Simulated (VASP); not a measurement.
A run of VASP 6.6.1:

The input INCAR:

```
PREC = Accurate
ENCUT = 520
EDIFF = 1E-7
ISMEAR = 0
SIGMA = 0.05
LREAL = F
LASPH = T
NELM = 150
ALGO = Normal
ISIF = 2
LWAVE = F
LCHARG = F
ISPIN = 2
MAGMOM = 0 3.5 0 0 0
LORBIT = 11
LMAXMIX = 4
GGA = PS
IVDW = 13
NBANDS = 31
```

The input KPOINTS:

```
regular mesh
0
Gamma
  6 6 6
```

The input POSCAR:

```
RbFeCl3
1.0
    4.9301220000      0.0000000000      0.0000000000
    0.0000000000      4.9301220000      0.0000000000
    0.0000000000      0.0000000000      4.9301220000
Rb Fe Cl
1 1 3
Direct
    0.5000000000      0.5000000000      0.5000000000
    0.0000000000      0.0000000000      0.0000000000
    0.5000000000      0.0000000000      0.0000000000
    0.0000000000      0.5000000000      0.0000000000
    0.0000000000      0.0000000000      0.5000000000
```

Potentials or basis: VASP PAW PBE potentials, release 64 (Rb_sv, Fe, Cl).

The run is started by

```console
$ cat potpaw_PBE.64/Rb_sv/POTCAR potpaw_PBE.64/Fe/POTCAR potpaw_PBE.64/Cl/POTCAR > POTCAR
$ mpirun -np 1 vasp_std > vasp.out
```

Hardware: 1 thread of AMD EPYC 9R45 96-Core Processor (Zen 5) (shared host).

**Question.** How long does it take, and how much memory?

**Answer.** It took 110 s on 1 thread of AMD EPYC 9R45 96-Core Processor (Zen 5) (shared host), peak memory 0.32 GiB. Counts: scf iterations 17, k points 20.
